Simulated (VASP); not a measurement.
A run of VASP 6.6.1 is set up as follows.

File INCAR:

```
PREC = Accurate
ENCUT = 600
EDIFF = 1E-6
ISMEAR = -1
SIGMA = 0.05
LREAL = Auto
LASPH = True
NELM = 60
ALGO = Normal
ISIF = 8
LWAVE = False
LCHARG = False
GGA = PS
IBRION = 2
NSW = 100
EDIFFG = -0.03
LUSENCCL = False
```

File KPOINTS:

```
Automatic mesh
0
Gamma
  1 1 1
  0.5 0.5 0.5
```

File POSCAR:

```
ZnSe
1.0
   11.2667460000      0.0000000000      0.0000000000
    0.0000000000     11.2667460000      0.0000000000
    0.0000000000      0.0000000000     11.2667460000
Zn Se
32 32
Direct
    0.0000000000      0.0000000000      0.0000000000
    0.0000000000      0.0000000000      0.5000000000
    0.0000000000      0.5000000000      0.0000000000
    0.0000000000      0.5000000000      0.5000000000
    0.5000000000      0.0000000000      0.0000000000
    0.5000000000      0.0000000000      0.5000000000
    0.5000000000      0.5000000000      0.0000000000
    0.5000000000      0.5000000000      0.5000000000
    0.2500000000      0.2500000000      0.0000000000
    0.2500000000      0.2500000000      0.5000000000
    0.2500000000      0.7500000000      0.0000000000
    0.2500000000      0.7500000000      0.5000000000
    0.7500000000      0.2500000000      0.0000000000
    0.7500000000      0.2500000000      0.5000000000
    0.7500000000      0.7500000000      0.0000000000
    0.7500000000      0.7500000000      0.5000000000
    0.2500000000      0.0000000000      0.2500000000
    0.2500000000      0.0000000000      0.7500000000
    0.2500000000      0.5000000000      0.2500000000
    0.2500000000      0.5000000000      0.7500000000
    0.7500000000      0.0000000000      0.2500000000
    0.7500000000      0.0000000000      0.7500000000
    0.7500000000      0.5000000000      0.2500000000
    0.7500000000      0.5000000000      0.7500000000
    0.0000000000      0.2500000000      0.2500000000
    0.0000000000      0.2500000000      0.7500000000
    0.0000000000      0.7500000000      0.2500000000
    0.0000000000      0.7500000000      0.7500000000
    0.5000000000      0.2500000000      0.2500000000
    0.5000000000      0.2500000000      0.7500000000
    0.5000000000      0.7500000000      0.2500000000
    0.5000000000      0.7500000000      0.7500000000
    0.1250000000      0.1250000000      0.1250000000
    0.1250000000      0.1250000000      0.6250000000
    0.1250000000      0.6250000000      0.1250000000
    0.1250000000      0.6250000000      0.6250000000
    0.6250000000      0.1250000000      0.1250000000
    0.6250000000      0.1250000000      0.6250000000
    0.6250000000      0.6250000000      0.1250000000
    0.6250000000      0.6250000000      0.6250000000
    0.3750000000      0.3750000000      0.1250000000
    0.3750000000      0.3750000000      0.6250000000
    0.3750000000      0.8750000000      0.1250000000
    0.3750000000      0.8750000000      0.6250000000
    0.8750000000      0.3750000000      0.1250000000
    0.8750000000      0.3750000000      0.6250000000
    0.8750000000      0.8750000000      0.1250000000
    0.8750000000      0.8750000000      0.6250000000
    0.3750000000      0.1250000000      0.3750000000
    0.3750000000      0.1250000000      0.8750000000
    0.3750000000      0.6250000000      0.3750000000
    0.3750000000      0.6250000000      0.8750000000
    0.8750000000      0.1250000000      0.3750000000
    0.8750000000      0.1250000000      0.8750000000
    0.8750000000      0.6250000000      0.3750000000
    0.8750000000      0.6250000000      0.8750000000
    0.1250000000      0.3750000000      0.3750000000
    0.1250000000      0.3750000000      0.8750000000
    0.1250000000      0.8750000000      0.3750000000
    0.1250000000      0.8750000000      0.8750000000
    0.6250000000      0.3750000000      0.3750000000
    0.6250000000      0.3750000000      0.8750000000
    0.6250000000      0.8750000000      0.3750000000
    0.6250000000      0.8750000000      0.8750000000
```

Potentials or basis: VASP PAW PBE potentials, release 64 (Zn, Se).

The run is started by

```sh
$ cat potpaw_PBE.64/Zn/POTCAR potpaw_PBE.64/Se/POTCAR > POTCAR
$ mpirun -np 1 vasp_std > vasp.out
```

**Question.** What does it give for the space group after relaxing (to 0.1 Å)?

**Answer.** F-43m (No. 216).

**Question.** Predict the relaxed volume.

**Answer.** 22.64 Å³/atom.

**Question.** Estimate the relaxed cell.

**Answer.** a = 11.316 Å, b = 11.316 Å, c = 11.316 Å, α = 90.00°, β = 90.00°, γ = 90.00°.

Final structure:
```cif
data_structure
_symmetry_space_group_name_H-M 'P 1'
_symmetry_Int_Tables_number 1
_cell_length_a 11.3160
_cell_length_b 11.3160
_cell_length_c 11.3160
_cell_angle_alpha 90.000
_cell_angle_beta 90.000
_cell_angle_gamma 90.000
_cell_volume 1449.05
loop_
_atom_site_label
_atom_site_type_symbol
_atom_site_fract_x
_atom_site_fract_y
_atom_site_fract_z
_atom_site_occupancy
Zn1 Zn 0.00000 0.00000 0.00000 1
Zn2 Zn 0.00000 0.00000 0.50000 1
Zn3 Zn 0.00000 0.50000 0.00000 1
Zn4 Zn 0.00000 0.50000 0.50000 1
Zn5 Zn 0.50000 0.00000 0.00000 1
Zn6 Zn 0.50000 0.00000 0.50000 1
Zn7 Zn 0.50000 0.50000 0.00000 1
Zn8 Zn 0.50000 0.50000 0.50000 1
Zn9 Zn 0.25000 0.25000 0.00000 1
Zn10 Zn 0.25000 0.25000 0.50000 1
Zn11 Zn 0.25000 0.75000 0.00000 1
Zn12 Zn 0.25000 0.75000 0.50000 1
Zn13 Zn 0.75000 0.25000 0.00000 1
Zn14 Zn 0.75000 0.25000 0.50000 1
Zn15 Zn 0.75000 0.75000 0.00000 1
Zn16 Zn 0.75000 0.75000 0.50000 1
Zn17 Zn 0.25000 0.00000 0.25000 1
Zn18 Zn 0.25000 0.00000 0.75000 1
Zn19 Zn 0.25000 0.50000 0.25000 1
Zn20 Zn 0.25000 0.50000 0.75000 1
Zn21 Zn 0.75000 0.00000 0.25000 1
Zn22 Zn 0.75000 0.00000 0.75000 1
Zn23 Zn 0.75000 0.50000 0.25000 1
Zn24 Zn 0.75000 0.50000 0.75000 1
Zn25 Zn 0.00000 0.25000 0.25000 1
Zn26 Zn 0.00000 0.25000 0.75000 1
Zn27 Zn 0.00000 0.75000 0.25000 1
Zn28 Zn 0.00000 0.75000 0.75000 1
Zn29 Zn 0.50000 0.25000 0.25000 1
Zn30 Zn 0.50000 0.25000 0.75000 1
Zn31 Zn 0.50000 0.75000 0.25000 1
Zn32 Zn 0.50000 0.75000 0.75000 1
Se1 Se 0.12500 0.12500 0.12500 1
Se2 Se 0.12500 0.12500 0.62500 1
Se3 Se 0.12500 0.62500 0.12500 1
Se4 Se 0.12500 0.62500 0.62500 1
Se5 Se 0.62500 0.12500 0.12500 1
Se6 Se 0.62500 0.12500 0.62500 1
Se7 Se 0.62500 0.62500 0.12500 1
Se8 Se 0.62500 0.62500 0.62500 1
Se9 Se 0.37500 0.37500 0.12500 1
Se10 Se 0.37500 0.37500 0.62500 1
Se11 Se 0.37500 0.87500 0.12500 1
Se12 Se 0.37500 0.87500 0.62500 1
Se13 Se 0.87500 0.37500 0.12500 1
Se14 Se 0.87500 0.37500 0.62500 1
Se15 Se 0.87500 0.87500 0.12500 1
Se16 Se 0.87500 0.87500 0.62500 1
Se17 Se 0.37500 0.12500 0.37500 1
Se18 Se 0.37500 0.12500 0.87500 1
Se19 Se 0.37500 0.62500 0.37500 1
Se20 Se 0.37500 0.62500 0.87500 1
Se21 Se 0.87500 0.12500 0.37500 1
Se22 Se 0.87500 0.12500 0.87500 1
Se23 Se 0.87500 0.62500 0.37500 1
Se24 Se 0.87500 0.62500 0.87500 1
Se25 Se 0.12500 0.37500 0.37500 1
Se26 Se 0.12500 0.37500 0.87500 1
Se27 Se 0.12500 0.87500 0.37500 1
Se28 Se 0.12500 0.87500 0.87500 1
Se29 Se 0.62500 0.37500 0.37500 1
Se30 Se 0.62500 0.37500 0.87500 1
Se31 Se 0.62500 0.87500 0.37500 1
Se32 Se 0.62500 0.87500 0.87500 1
```

Caveat: the k points lie up to 0.56 Å⁻¹ apart in the final cell; the PAW data sets were made with another functional, which shifts forces and pressure a little.

Time and hardware: the PBEsol cell relaxation behind this (64 atoms in its input) needed 3.6 min (wall time) on one NVIDIA H100 GPU, with one MPI rank of AMD EPYC 7R13 (Zen 3). The host and GPU were shared with other jobs.
